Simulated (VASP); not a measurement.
# AlN (P6_3mc) in VASP: a series of runs

Runs on AlN. Level: PBE. Tasks: single point.

Everything below comes from runs of VASP 6.6.1. Logs are shortened: lines on timing, memory, paths and dates and some standing lists are left out, and cuts for length are marked.

**Measured values to compare with.**

From “Structural and optical properties of self-assembled AlN nanowires grown on SiO2/Si substrates by molecular beam epitaxy”, 2024, arxiv:2402.00216, for a bulk crystal of AlN at 0 K: band gap 6.0343 eV (an exciton energy, a little under the gap).

The runs below are set against these values where they give the same quantity.

### Step 1. The cell of the first run

The structure is hexagonal, space group P6_3mc (No. 186). Conventional cell: a = 3.130 Å, b = 3.130 Å, c = 5.018 Å, α = 90.00°, β = 90.00°, γ = 120.00°. Within 2.5 Å of Al (site symmetry 3m) lie 4 N at 1.90 to 1.91 Å. Within 2.5 Å of N (site symmetry 3m) lie 4 Al at 1.90 to 1.91 Å.

### Step 2. Single point, PBE

The input, INCAR:

```
PREC     = Accurate       # precision mode
ENCUT    = 600            # plane-wave cutoff, eV
EDIFF    = 1E-6           # SCF threshold, eV
ISMEAR   = 0              # smearing method
SIGMA    = 0.02           # smearing width, eV
LREAL    = False          # projectors in reciprocal space
LASPH    = True           # aspherical terms in the spheres
NELM     = 120            # most SCF steps
ALGO     = Normal         # electronic algorithm
ISIF     = 2              # what is computed and relaxed
LWAVE    = False          # write WAVECAR
LCHARG   = False          # write CHGCAR
GGA      = PE             # functional
NBANDS   = 16             # bands
GGA_COMPAT= False
```

The input, KPOINTS:

```
regular mesh
0
Gamma
  9 9 6
```

The input, POSCAR:

```
AlN
1.0
    3.1295427411      0.0000000000      0.0000000000
   -1.5647713705      2.7102635160      0.0000000000
    0.0000000000      0.0000000000      5.0182232711
Al N
2 2
Direct
    0.3333333333      0.6666666667     -0.0007360761
    0.6666666667      0.3333333333      0.4992639239
    0.3333333333      0.6666666667      0.3807360761
    0.6666666667      0.3333333333      0.8807360761
```

Potentials or basis: VASP PAW PBE potentials, release 64 (Al, N).

Launch:

```console
cat potpaw_PBE.64/Al/POTCAR potpaw_PBE.64/N/POTCAR > POTCAR
mpirun -np 1 vasp_std > vasp.out
```

OUTCAR:

```text
PREC = Accurate
   ENCUT = 600
   EDIFF = 1E-6
   ISMEAR = 0
   LREAL = False
   LASPH = True
   NELM = 120
   ISIF = 2
   GGA = PE

 ion  position               nearest neighbor table
   1  0.333  0.667  0.999-   4 1.90   4 1.90   4 1.90   3 1.91   2 3.09   2 3.09   2 3.09   2 3.09
                             2 3.09   2 3.09
   2  0.667  0.333  0.499-   3 1.90   3 1.90   3 1.90   4 1.91   1 3.09   1 3.09   1 3.09   1 3.09
                             1 3.09   1 3.09
   3  0.333  0.667  0.381-   2 1.90   2 1.90   2 1.90   1 1.91
   4  0.667  0.333  0.881-   1 1.90   1 1.90   1 1.90   2 1.91

  LATTYP: Found a hexagonal cell.
 ALAT       =     3.1295427411
 C/A-ratio  =     1.6035004747

  Lattice vectors:

 A1 = (   3.1295427411,   0.0000000000,   0.0000000000)
 A2 = (  -1.5647713705,   2.7102635160,   0.0000000000)
 A3 = (   0.0000000000,   0.0000000000,   5.0182232711)

Analysis of symmetry for initial positions (statically):
=====================================================================
 Subroutine PRICEL returns:
 Original cell was already a primitive cell.

 Routine SETGRP: Setting up the symmetry group for a
 hexagonal supercell.

 Subroutine GETGRP returns: Found 12 space group operations
 (whereof  6 operations were pure point group operations)
 out of a pool of 24 trial point group operations.

The static configuration has the point symmetry C_3v.
 The point group associated with its full space group is C_6v.

Analysis of symmetry for dynamics (positions and initial velocities):
=====================================================================
 Subroutine PRICEL returns:
 Original cell was already a primitive cell.

 Routine SETGRP: Setting up the symmetry group for a
 hexagonal supercell.

 Subroutine GETGRP returns: Found 12 space group operations
 (whereof  6 operations were pure point group operations)
 out of a pool of 24 trial point group operations.

The dynamic configuration has the point symmetry C_3v.
 The point group associated with its full space group is C_6v.

 Subroutine INISYM returns: Found 12 space group operations
 (whereof  6 operations are pure point group operations),
 and found     1 'primitive' translations

----------------------------------------------------------------------------------------

[... 90 lines left out ...]
   ISPIN  =      1    spin polarized calculation?
   LNONCOLLINEAR =      F non collinear calculations
   LSORBIT =      F    spin-orbit coupling
   LASPH  =      T    aspherical Exc in radial PAW
   ENCUT  =  600.0 eV  44.10 Ry    6.64 a.u.   6.25  6.25 10.02*2*pi/ulx,y,z
   NELM   =    120;   NELMIN=  2; NELMDL= -5     # of ELM steps
   EDIFF  = 0.1E-05   stopping-criterion for ELM
   LREAL  =      F    real-space projection
[... 7 lines left out ...]
   TEBEG  =    0.0;   TEEND  =   0.0 temperature during run
   PSTRESS=    0.0 pullay stress
   NELECT =      16.0000    total number of electrons
   NUPDOWN=      -1.0000    fix difference up-down
   EMIN   =  10.00;   EMAX   =-10.00  energy-range for DOS
   EFERMI =   0.00;   METHOD = LEGACY
   ISMEAR =     0;   SIGMA  =   0.02  broadening in eV -4-tet -1-fermi 0-gaus
   EFERMI_NEDOS =   21; number of points for ismear=-14 and -15
   IALGO  =     38    algorithm
   IMIX   =      4    mixing-type and parameters
     AMIX     =   0.40;   BMIX     =  1.00
     AMIX_MAG =   1.60;   BMIX_MAG =  1.00
  volume/ion in A,a.u.               =      10.64        71.81
  Fermi-wavevector in a.u.,A,eV,Ry     =   1.181501  2.232713 18.992974  1.395944
  Thomas-Fermi vector in A             =   2.317773
   LORBIT       =      0    0 simple, 1 ext, 2 COOP (PROOUT), +10 PAW based schemes
   GGA     = PE    functional components
   LHFCALC =     F    Hartree Fock is set to
   AEXX    =    0.0000 exact exchange contribution
   IVDW    =     0    specifies the selected vdW correction
   LEPSILON=     F    determine dielectric tensor
   LRPA    =     F    only Hartree local field effects (RPA)
 non-spin polarized calculation
 Gauss-broadening in eV      SIGMA  =   0.02
  energy-cutoff  :      600.00
  volume of cell :       42.56
 maximum number of plane-waves:      1448
 NGX is ok and might be reduce to    28

 number of electron      15.9999999 magnetization

 Free energy of the ion-electron system (eV)
  ---------------------------------------------------
  ext. energy  EPLUGINS =         0.00000000
  ---------------------------------------------------
  free energy    TOTEN  =       -29.78356189 eV

  energy without entropy =      -29.78356189  energy(sigma->0) =      -29.78356189

 E-fermi :   6.1363     XC(G=0): -10.8287

 val. band max:        5.9659480277   @ k =   0.0000   0.0000   0.0000
 cond. band min:      10.0143349120   @ k =   0.0000   0.0000   0.0000
 fundamental gap:      4.0483868844
 Fermi energy:         6.1363465947

 k-point     1 :       0.0000    0.0000    0.0000
  band No.  band energies     occupation
      1      -9.1027      2.00000
      2      -7.0199      2.00000
      3       0.0592      2.00000
      4       5.1236      2.00000
      5       5.1236      2.00000
      6       5.7657      2.00000
[... 433 lines left out ...]
      3       1.3533      2.00000
      4       1.8356      2.00000
      5       1.8356      2.00000
      6       3.3244      2.00000
[... 8 lines left out ...]
     15      18.9217      0.00000
     16      20.8056      0.00000

 [... further k-points ...]

------------------------ aborting loop because EDIFF is reached ----------------------------------------

  FORCE on cell =-STRESS in cart. coord.  units (eV):
  Direction    XX          YY          ZZ          XY          YZ          ZX
  --------------------------------------------------------------------------------------
  -------------------------------------------------------------------------------------
  Total       -0.0784120     -0.0784120     -0.0798282     -0.0000000      0.0000000      0.0000000
  in kB       -2.9515553     -2.9515553     -3.0048618     -0.0000000      0.0000000      0.0000000
  external PRESSURE =      -2.9693242 kB  Pullay stress =       0.0000000 kB

 VOLUME and BASIS-vectors are now :
 -----------------------------------------------------------------------------
  energy-cutoff  :      600.00
  volume of cell :       42.56
      direct lattice vectors                 reciprocal lattice vectors
     3.129542741  0.000000000  0.000000000     0.319535499  0.184483906  0.000000000
    -1.564771370  2.710263516  0.000000000     0.000000000  0.368967812  0.000000000
     0.000000000  0.000000000  5.018223271     0.000000000  0.000000000  0.199273716

 POSITION                                       TOTAL-FORCE (eV/Angst)
 -----------------------------------------------------------------------------------
     -0.00000      1.80684      5.01453         0.000000      0.000000     -0.000770
      1.56477      0.90342      2.50542         0.000000      0.000000     -0.000770
     -0.00000      1.80684      1.91062         0.000000     -0.000000      0.000770
      1.56477      0.90342      4.41973        -0.000000      0.000000      0.000770
 -----------------------------------------------------------------------------------
    total drift:                               -0.000000      0.000000      0.000520

  FREE ENERGIE OF THE ION-ELECTRON SYSTEM (eV)
  ---------------------------------------------------
  free  energy   TOTEN  =       -29.7835618885 eV

  energy  without entropy=      -29.7835618885  energy(sigma->0) =      -29.78356189
```

OSZICAR:

```text
N       E                     dE             d eps       ncg     rms          rms(c)
DAV:   1     0.494953842545E+02    0.49495E+02   -0.78242E+03  1536   0.100E+03
DAV:   2    -0.303486710617E+02   -0.79844E+02   -0.72752E+02  2096   0.207E+02
DAV:   3    -0.344352642466E+02   -0.40866E+01   -0.40734E+01  2024   0.499E+01
DAV:   4    -0.344616580588E+02   -0.26394E-01   -0.26392E-01  1824   0.431E+00
DAV:   5    -0.344619978337E+02   -0.33977E-03   -0.33977E-03  2104   0.486E-01    0.121E+01
DAV:   6    -0.297641742838E+02    0.46978E+01   -0.10669E+01  1912   0.248E+01    0.408E+00
DAV:   7    -0.297954476820E+02   -0.31273E-01   -0.70436E-01  1656   0.594E+00    0.290E+00
DAV:   8    -0.297882567334E+02    0.71909E-02   -0.62558E-02  1728   0.245E+00    0.598E-01
DAV:   9    -0.297830157576E+02    0.52410E-02   -0.12046E-02  2048   0.836E-01    0.250E-01
DAV:  10    -0.297836727036E+02   -0.65695E-03   -0.25962E-03  1736   0.322E-01    0.144E-01
DAV:  11    -0.297835582196E+02    0.11448E-03   -0.25114E-04  1760   0.127E-01    0.338E-02
DAV:  12    -0.297835619693E+02   -0.37497E-05   -0.15056E-05  1792   0.303E-02    0.803E-03
DAV:  13    -0.297835618885E+02    0.80717E-07   -0.58811E-06  1792   0.199E-02
   1 F= -.29783562E+02 E0= -.29783562E+02  d E =-.693009E-36
```

stdout:

```text
POSCAR found type information on POSCAR AlN
 POSCAR found :  2 types and       4 ions
 scaLAPACK will be used
 LDA part: xc-table for (Slater+PW92), standard interpolation
 POSCAR, INCAR and KPOINTS ok, starting setup
 FFT: planning ... GRIDC
 FFT: planning ... GRID_SOFT
 FFT: planning ... GRID
 WAVECAR not read
 entering main loop
```

It took 37 s on 1 thread of Intel Xeon 8481C, shared host; peak memory 0.19 GiB.

Results:

```
Free energy            : -29.7836 eV
Pressure               : -0.3 GPa
Band gap on the k mesh : 4.05 eV
```

Levels at points of the mesh, in eV from the valence-band top:
```
           k point  band 6  band 7  band 8  band 9  band 10  band 11
(0.00, 0.00, 0.00)   -0.20   -0.20    0.00    4.05     6.52    10.46
(0.00, 0.00, 0.50)   -0.53   -0.53   -0.53    6.32     6.32    10.17
```

### Step 3. Single point, PBE (11.28 Å³/atom)

This run uses another cell than the first one, of 11.28 Å³/atom.

The input, INCAR:

```
SYSTEM = AlN
PREC = Accurate
ENCUT = 600
EDIFF = 1E-6
ISMEAR = 0
SIGMA = 0.02
LREAL = .False.
LASPH = .True.
NELM = 120
ALGO = Normal
ISIF = 2
LWAVE = .False.
LCHARG = .False.
GGA = PE
NBANDS = 16
GGA_COMPAT = .False.
```

The input, KPOINTS:

```
Automatic mesh
0
Gamma
  9 9 6
  0 0 0
```

The input, POSCAR:

```
AlN
1.0
    3.1877400709      0.0000000000      0.0000000000
   -1.5938700354      2.7606638821      0.0000000000
    0.0000000000      0.0000000000      5.1268642276
Al N
2 2
Direct
    0.3333333333      0.6666666667     -0.0003943553
    0.6666666667      0.3333333333      0.4996056447
    0.3333333333      0.6666666667      0.3803943553
    0.6666666667      0.3333333333      0.8803943553
```

Potentials or basis: VASP PAW PBE potentials, release 64 (Al, N).

Launch:

```console
cat potpaw_PBE.64/Al/POTCAR potpaw_PBE.64/N/POTCAR > POTCAR
mpirun -np 1 vasp_std > vasp.out
```

Run time: 22 s. Hardware: 1 thread of Intel Xeon (Emerald Rapids), shared host; peak memory 0.19 GiB.

Results (log left out):

```
Free energy            : -29.6978 eV
Pressure               : -10.3 GPa
Largest force          : 0.005 eV/Å
Band gap on the k mesh : 3.56 eV
```

Forces in eV/Å, atoms in the order of the input:
```
Al   0.000  0.000  0.005
Al   0.000  0.000  0.005
N    0.000  0.000 -0.005
N    0.000  0.000 -0.005
```

Levels at points of the mesh, in eV from the valence-band top:
```csv
k point,band 6,band 7,band 8,band 9,band 10,band 11
"(0.00, 0.00, 0.00)",-0.16,-0.16,0.00,3.56,6.06,10.00
"(0.00, 0.00, 0.50)",-0.48,-0.48,-0.48,5.85,5.85,9.71
```

Caveat: the cell stands under tension.

### Step 4. Single point, PBE (10.96 Å³/atom)

This run uses another cell than the first one, of 10.96 Å³/atom.

The input, INCAR:

```
  PREC = Accurate
  ENCUT = 600
  EDIFF = 1E-6
  ISMEAR = 0
  SIGMA = 0.02
  LREAL = False
  LASPH = True
  NELM = 120
  ALGO = Normal
  ISIF = 2
  LWAVE = False
  LCHARG = False
  GGA = PE
  NBANDS = 16
  GGA_COMPAT = False
```

The input, KPOINTS:

```
Automatic mesh
0
Gamma
  9 9 6
```

The input, POSCAR:

```
AlN
1.0
    3.1590245340      0.0000000000      0.0000000000
   -1.5795122670      2.7357954977      0.0000000000
    0.0000000000      0.0000000000      5.0727444175
Al N
2 2
Direct
    0.3333333333      0.6666666667     -0.0005764396
    0.6666666667      0.3333333333      0.4994235604
    0.3333333333      0.6666666667      0.3805764396
    0.6666666667      0.3333333333      0.8805764396
```

Potentials or basis: VASP PAW PBE potentials, release 64 (Al, N).

Launch:

```console
cat potpaw_PBE.64/Al/POTCAR potpaw_PBE.64/N/POTCAR > POTCAR
mpirun -np 1 vasp_std > vasp.out
```

OUTCAR:

```text
PREC = Accurate
   ENCUT = 600
   EDIFF = 1E-6
   ISMEAR = 0
   LREAL = False
   LASPH = True
   NELM = 120
   ISIF = 2
   GGA = PE

 ion  position               nearest neighbor table
   1  0.333  0.667  0.999-   4 1.92   4 1.92   4 1.92   3 1.93   2 3.12   2 3.12   2 3.12   2 3.12
                             2 3.12   2 3.12
   2  0.667  0.333  0.499-   3 1.92   3 1.92   3 1.92   4 1.93   1 3.12   1 3.12   1 3.12   1 3.12
                             1 3.12   1 3.12
   3  0.333  0.667  0.381-   2 1.92   2 1.92   2 1.92   1 1.93
   4  0.667  0.333  0.881-   1 1.92   1 1.92   1 1.92   2 1.93

  LATTYP: Found a hexagonal cell.
 ALAT       =     3.1590245340
 C/A-ratio  =     1.6057945619

  Lattice vectors:

 A1 = (   3.1590245340,   0.0000000000,   0.0000000000)
 A2 = (  -1.5795122670,   2.7357954977,   0.0000000000)
 A3 = (   0.0000000000,   0.0000000000,   5.0727444175)

Analysis of symmetry for initial positions (statically):
=====================================================================
 Subroutine PRICEL returns:
 Original cell was already a primitive cell.

[... 179 lines left out ...]
 cond. band min:       9.4807678314   @ k =   0.0000   0.0000   0.0000
 fundamental gap:      3.8004678899
 Fermi energy:         5.8439327895

 k-point     1 :       0.0000    0.0000    0.0000
  band No.  band energies     occupation
      1      -9.2060      2.00000
      2      -7.2173      2.00000
      3      -0.0931      2.00000
      4       4.8679      2.00000
      5       4.8679      2.00000
      6       5.4991      2.00000
[... 433 lines left out ...]
      3       1.2041      2.00000
      4       1.6154      2.00000
      5       1.6154      2.00000
      6       3.1176      2.00000
[... 8 lines left out ...]
     15      18.4609      0.00000
     16      20.1374      0.00000

 [... further k-points ...]

------------------------ aborting loop because EDIFF is reached ----------------------------------------

  FORCE on cell =-STRESS in cart. coord.  units (eV):
  Direction    XX          YY          ZZ          XY          YZ          ZX
  --------------------------------------------------------------------------------------
  -------------------------------------------------------------------------------------
  Total       -1.5573852     -1.5573852     -1.5542384      0.0000000     -0.0000000     -0.0000000
  in kB      -56.9150351    -56.9150351    -56.8000354      0.0000000     -0.0000000     -0.0000000
  external PRESSURE =     -56.8767019 kB  Pullay stress =       0.0000000 kB

 VOLUME and BASIS-vectors are now :
 -----------------------------------------------------------------------------
  energy-cutoff  :      600.00
  volume of cell :       43.84
      direct lattice vectors                 reciprocal lattice vectors
     3.159024534  0.000000000  0.000000000     0.316553414  0.182762199  0.000000000
    -1.579512267  2.735795498  0.000000000     0.000000000  0.365524397  0.000000000
     0.000000000  0.000000000  5.072744418     0.000000000  0.000000000  0.197131950

 POSITION                                       TOTAL-FORCE (eV/Angst)
 -----------------------------------------------------------------------------------
     -0.00000      1.82386      5.06982        -0.000000      0.000000      0.004275
      1.57951      0.91193      2.53345        -0.000000      0.000000      0.004275
     -0.00000      1.82386      1.93057         0.000000      0.000000     -0.004275
      1.57951      0.91193      4.46694        -0.000000      0.000000     -0.004275
 -----------------------------------------------------------------------------------
    total drift:                               -0.000000      0.000000      0.000080

  FREE ENERGIE OF THE ION-ELECTRON SYSTEM (eV)
  ---------------------------------------------------
  free  energy   TOTEN  =       -29.7606462416 eV

  energy  without entropy=      -29.7606462416  energy(sigma->0) =      -29.76064624
```

stdout:

```text
POSCAR found type information on POSCAR AlN
 POSCAR found :  2 types and       4 ions
 scaLAPACK will be used
 LDA part: xc-table for (Slater+PW92), standard interpolation
 POSCAR, INCAR and KPOINTS ok, starting setup
 FFT: planning ... GRIDC
 FFT: planning ... GRID_SOFT
 FFT: planning ... GRID
 WAVECAR not read
 entering main loop
```

It took 37 s on 1 thread of Intel Xeon 8481C, shared host; peak memory 0.19 GiB.

What came out:

- Free energy: -29.7606 eV
- Pressure: -5.7 GPa
- Largest force: 0.004 eV/Å
- Band gap on the k mesh: 3.80 eV

Forces on the atoms (eV/Å):
```
Al   0.000  0.000  0.004
Al   0.000  0.000  0.004
N    0.000  0.000 -0.004
N    0.000  0.000 -0.004
```

Levels at points of the mesh, in eV from the valence-band top:
| k point | band 4 | band 5 | band 6 | band 7 | band 8 | band 9 | band 10 | band 11 | band 12 | band 13 |
| --- | --- | --- | --- | --- | --- | --- | --- | --- | --- | --- |
| (0.00, 0.00, 0.00) | -0.81 | -0.81 | -0.18 | -0.18 | 0.00 | 3.80 | 6.28 | 10.22 | 10.84 | 10.84 |
| (0.00, 0.00, 0.50) | -3.25 | -0.51 | -0.51 | -0.51 | -0.51 | 6.08 | 6.08 | 9.93 | 9.93 | 11.16 |

Caveat: the cell stands under tension.

### Step 5. The runs side by side

```csv
cell,gap on the mesh (eV),pressure (GPa)
"a = 3.130, b = 3.130, c = 5.018 Å, angles 90.0, 90.0, 120.0°, 4 atoms, atomic positions A",4.05,-0.3
"a = 3.188, b = 3.188, c = 5.127 Å, angles 90.0, 90.0, 120.0°, 4 atoms, atomic positions B",3.56,-10.3
"a = 3.159, b = 3.159, c = 5.073 Å, angles 90.0, 90.0, 120.0°, 4 atoms, atomic positions C",3.80,-5.7
```

Alike in all rows: task single point; level PBE; potentials or basis VASP PAW PBE potentials, release 64 (Al, N); no spin polarisation; k mesh 9 × 9 × 6; cutoff (eV) 600; smearing gaussian 0.02 eV.

Caveats: the cell stands under tension (at least some runs).

Total energies depend on the potentials used, so only differences within one code and one set of settings carry meaning.

### Step 6. Comparison with measurements

Step 2. A measured gap of AlN is 6.0343 eV (an exciton energy, a little under the gap; 0 K; quoted in “Structural and optical properties of self-assembled AlN nanowires grown on SiO2/Si substrates by molecular beam epitaxy”, 2024, arxiv:2402.00216); the calculated 4.05 eV misses it by -1.99 eV. 2 values of this kind are on record (6.034 to 6.0343 eV); this one was drawn at random. The value is that of PBE, without temperature or zero-point motion. Semilocal functionals fall short of measured gaps as a rule.
